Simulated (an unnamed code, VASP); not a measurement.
**SnO: VASP beside the unnamed code**

Contents of INCAR:

```
SYSTEM = SnO
PREC = Accurate
ENCUT = 1340
EDIFF = 1E-6
ISMEAR = 0
SIGMA = 0.02
LREAL = .False.
LASPH = .True.
NELM = 120
ALGO = Normal
ISIF = 2
LWAVE = .False.
LCHARG = .True.
GGA = PE
LELF = .True.
LVHAR = .True.
NBANDS = 28
GGA_COMPAT = .False.
```

Contents of KPOINTS:

```
Automatic mesh
0
Gamma
  7 7 5
  0 0 0
```

The input POSCAR:

```
SnO
1.0
    3.8136952200      0.0000000000      0.0000000000
    0.0000000000      3.8136952200      0.0000000000
    0.0000000000      0.0000000000      4.8869133000
Sn O
2 2
Direct
    0.5000000000      0.0000000000      0.7646261400
    0.0000000000      0.5000000000      0.2333275786
    0.0000000000      0.0000000000      0.0000000000
    0.5000000000      0.5000000000      0.0000000000
```

Input for the unnamed code:

```yaml
crystal:
  lattice:
    - [3.81369522, 0.0, 0.0]
    - [0.0, 3.81369522, 0.0]
    - [0.0, 0.0, 4.8869133]
  atoms:
    - { symbol: Sn, position: [0.5, 0.0, 0.76462614] }
    - { symbol: Sn, position: [0.0, 0.5, 0.2333275786] }
    - { symbol: O, position: [0.0, 0.0, 0.0] }
    - { symbol: O, position: [0.5, 0.5, 0.0] }
hamiltonian:
  xc: pbe
kpoints:
  mp_grid: { grid: [7, 7, 5] }
scf:
  occupations: { method: gaussian, width: 0.02 }
  convergence: { dr2_threshold: 1.0e-11 }
basis:
  ecutwfc: 600
output:
  forces: true
```

Alike in both runs: task single point; functional PBE; k mesh 7 × 7 × 5; occupations gaussian, width 0.02 eV; no spin polarisation.

|  | VASP | unnamed code |
| --- | --- | --- |
| version | VASP 6.6.1 | unnamed code |
| potentials or method | VASP PAW PBE potentials, release 64 (Sn_d, O_h) | scalar-relativistic, plane waves, PAW |
| plane-wave cutoff (eV) | 1340 | 600 |
| valence electrons in the cell | 40 | 40 |

|  | VASP | unnamed code | unnamed code less VASP |
| --- | --- | --- | --- |
| rms of the force components (eV/Å) | 0.223 | 0.189 | -0.0345 |

Atom by atom the forces differ by 0.035 eV/Å (rms over components).

How long it took:

|  | VASP | unnamed code |
| --- | --- | --- |
| wall time | not given | 5.2 s |
| run on | 1 core | 2 threads |
| processor | AMD EPYC 7R13 (Zen 3) | Arm Neoverse V1 |
| launch command | `mpirun -np 1 vasp_std > vasp.out` | `dft run input.yaml --threads 2 --pin off --max-ram 6144MiB --backend cpu --events-out ev --progress --plain --runs-dir out` |

Each run was timed once on a shared host, so it is rough. A run may also have computed things that aren't shown. The unnamed code was a development build. These times show the scale of the cost.
